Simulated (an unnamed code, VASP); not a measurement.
**Zn: VASP beside the unnamed code**

```
CELL_PARAMETERS angstrom
2.58974 0.00000 0.00000
0.00000 4.91584 0.00000
0.00000 0.00000 21.23320
ATOMIC_POSITIONS crystal
Zn 0.75000 0.75000 0.38768
Zn 0.25000 0.25000 0.38746
Zn 0.25000 0.75000 0.50008
Zn 0.75000 0.25000 0.49992
Zn 0.75000 0.75000 0.61254
Zn 0.25000 0.25000 0.61232
```

Alike in both runs: functional PBEsol; k mesh 16 × 8 × 1; occupations fermi-dirac, width 0.05 eV; no spin polarisation.

The unnamed code relaxed the structure, and its values are those at the end. VASP's run is a single point on that final structure, the one shown.

|  | VASP | unnamed code |
| --- | --- | --- |
| version | VASP 6.6.1 | unnamed code |
| potentials or method | VASP PAW PBE potentials, release 64 (Zn), cutoff 520 eV | all-electron LAPW, scalar-relativistic |

The unnamed code gave:

| Item | Value |
| --- | --- |
| rms of the force components (eV/Å) | 0.001 |

Problem. Estimate VASP's values.

Solution. rms of the force components (eV/Å): 0.007.

VASP's potentials were made for PBE, not for PBEsol. The unnamed code ran all-electron here, and VASP with PAW potentials.

Run times:

|  | VASP | unnamed code |
| --- | --- | --- |
| wall time | not given | 234 s |
| run on | 1 core | 2 threads |
| processor | Intel Xeon 8259CL | Intel Xeon Platinum 8488C (Sapphire Rapids) |
| launch command | `mpirun -np 1 vasp_std > vasp.out` | `dft run input.yaml --threads 2 --pin off --max-ram 4096MiB --backend cpu --events-out ev --progress --plain --runs-dir out` |

Each run was timed once on a shared host, so it is rough. The unnamed code's time covers its whole relaxation, of 2 steps. The unnamed code was a development build. These times show the scale of the cost.
